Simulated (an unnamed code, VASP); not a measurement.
**PdPt2Se6 in VASP and in the unnamed code**

```
Pd Pt Se
1.0
     6.56829    0.00000    0.00000
    -3.28414    5.68831    0.00000
     0.00000    0.00000    5.17738
Pd Pt Se
1 2 6
Direct
  0.00000 0.00000 0.00000
  0.33333 0.66667 0.00000
  0.66667 0.33333 0.00000
  0.33562 0.00000 0.24925
  0.00000 0.33562 0.24925
  0.66438 0.66438 0.24925
  0.66438 0.00000 0.75075
  0.33562 0.33562 0.75075
  0.00000 0.66438 0.75075
```

Alike in both runs: functional PBE; k mesh 6 × 6 × 8; occupations gaussian, width 0.1 eV; no spin polarisation.

The unnamed code relaxed the structure, and its values are those at the end. VASP's run is a single point on that final structure, the one shown.

|  | VASP | unnamed code |
| --- | --- | --- |
| version | VASP 6.6.1 | unnamed code |
| potentials or method | VASP PAW PBE potentials, release 64 (Pd, Pt, Se), cutoff 520 eV | scalar-relativistic, plane waves, PAW |
| valence electrons in the cell | 66 | 150 |

```csv
,VASP,unnamed code,unnamed code less VASP
gap on the k mesh at the Fermi level (eV),none,none,-
pressure (GPa),0.0,0.0,+0.02
```

A gap of «none» marks a metal or a gap that the smearing closes. VASP's potentials hold 66 valence electrons a cell and the unnamed code's 150, so a difference there can come from the potentials and not from the codes.

Spin-orbit coupling is off throughout.

Run times:

|  | VASP | unnamed code |
| --- | --- | --- |
| wall time | not given | 147 s |
| run on | 1 core | 1 thread |
| processor | AMD EPYC 7R13 | Arm Neoverse V2 |
| launch command | `mpirun -np 1 vasp_std > vasp.out` | `dft run input.yaml --threads 1 --pin off --max-ram 2560MiB --backend cpu --events-out ev --progress --plain --runs-dir out` |

Each run was timed once on a shared host, so it is rough. The unnamed code's time covers its whole relaxation, of 4 steps. The unnamed code was a development build.
